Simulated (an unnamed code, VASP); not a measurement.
# Two plane-wave programs on Ni

The input INCAR:

```
SYSTEM = Ni
PREC = Accurate ; ENCUT = 520
EDIFF = 1E-6 ; ISMEAR = -1
SIGMA = 0.05 ; LREAL = .False.
LASPH = .True. ; NELM = 150
ALGO = Normal ; ISIF = 2
LWAVE = .False. ; LCHARG = .False.
ISPIN = 2 ; MAGMOM = 1
LORBIT = 11 ; LMAXMIX = 4
NBANDS = 15
```

The input KPOINTS:

```
regular mesh
0
Gamma
  21 21 21
  0 0 0
```

File POSCAR:

```
Ni
1.0
    0.0000000000      1.6525055177      1.6525055177
    1.6525055177      0.0000000000      1.6525055177
    1.6525055177      1.6525055177      0.0000000000
Ni
1
Direct
    0.0000000000      0.0000000000      0.0000000000
```

Input for the unnamed code:

```yaml
crystal:
  lattice:
    - [0.0, 1.6525055177, 1.6525055177]
    - [1.6525055177, 0.0, 1.6525055177]
    - [1.6525055177, 1.6525055177, 0.0]
  atoms:
    - { symbol: Ni, position: [0.0, 0.0, 0.0], spin: 1.0 }
magnetization:
  spin_polarized: true
kpoints:
  mp_grid: { grid: [21, 21, 21] }
scf:
  occupations: { method: fermi_dirac, width: 0.05 }
hamiltonian:
  xc: lda
  pseudopotentials: { kind: paw }
output:
  forces: true
  stress: true
  eigenvalues: true
  populations: true
```

Change from the starting cell: volume scaled by 0.9, PAW files.

Alike in both runs: task single point; functional LDA; k mesh 21 × 21 × 21; occupations fermi-dirac, width 0.05 eV; collinear spin.

```csv
,VASP,unnamed code
version,VASP 6.6.1,unnamed code
potentials or method,"VASP PAW LDA potentials, release 64 (Ni)","PAW with the unnamed code's default frozen-core files, scalar-relativistic"
plane-wave cutoff (eV),520,420
valence electrons in the cell,10,18
```

The unnamed code gave:

- pressure (GPa): 34.8
- net moment per atom (μB): 0.56
- size of the moment on the site where the two differ most (μB): 0.58

What did VASP give for the same quantities?

Pressure (GPa): 34.3; net moment per atom (μB): 0.55; size of the moment on the site where the two differ most (μB): 0.55.

LDA's correlation is that of Perdew and Zunger in VASP and of Perdew and Wang (1992) in the unnamed code. Site moments also hang on the region over which each program counts them. Both programs put the cell under a high pressure, so it lies far from rest at this level. VASP's potentials hold 10 valence electrons a cell and the unnamed code's 18, so a difference there can come from the potentials and not from the codes.

Time and hardware:

- unnamed code: 12 s of wall time on 1 thread of an Arm Neoverse V1, started by `dft run input.yaml --threads 1 --pin off --max-ram 3072MiB --backend cpu --events-out ev --progress --plain --runs-dir out`.

Each time is that of a single run on a shared host, so it is rough. A run may also have computed things that aren't shown. The unnamed code was a development build.
